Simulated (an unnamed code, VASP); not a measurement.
One calculation of SnO, two programs

```
CELL_PARAMETERS angstrom
2.50000 -2.86000 0.00000
2.50000 2.86000 0.00000
0.00000 0.00000 11.12000
ATOMIC_POSITIONS crystal
Sn 0.00000 0.00000 0.00000
Sn 0.00000 0.00000 0.50000
Sn 0.55900 0.44100 0.25400
Sn 0.44100 0.55900 0.75400
O 0.93000 0.43000 0.38000
O 0.07000 0.57000 0.88000
O 0.57000 0.07000 0.38000
O 0.43000 0.93000 0.88000
```

Alike in both runs: task single point; functional PBE; k mesh 6 × 6 × 2; occupations gaussian, width 0.1 eV; no spin polarisation.

```csv
,VASP,unnamed code
version,VASP 6.6.1,unnamed code
potentials or method,"VASP PAW PBE potentials, release 64 (Sn_d, O)","scalar-relativistic, plane waves, PAW"
plane-wave cutoff (eV),520,420
valence electrons in the cell,80,80
```

The unnamed code gave:

- gap on the k mesh at the Fermi level (eV): none
- pressure (GPa): 10.0
- traceless stress, the component that is largest in VASP (GPa): 20.49
- rms of the force components (eV/Å): 3.695

Problem. Estimate VASP's values.

Solution. gap on the k mesh at the Fermi level (eV): none; pressure (GPa): 10.2; traceless stress, the component that is largest in VASP (GPa): 20.38; rms of the force components (eV/Å): 3.718.

Atom by atom the forces differ by 0.044 eV/Å (rms over components). A gap of «none» marks a metal or a gap that the smearing closes.

Run times:

- unnamed code: 14 s of wall time on 2 threads of an Intel Xeon at 2.5 GHz (Skylake/Cascade Lake), started by `dft run input.yaml --threads 2 --pin off --max-ram 5120MiB --backend cpu --events-out ev --progress --plain --runs-dir out`.

Each time is that of a single run on a host shared with other jobs, which can slow it. A time includes anything else that the run computed. The unnamed code was a development build. These times show the scale of the cost.
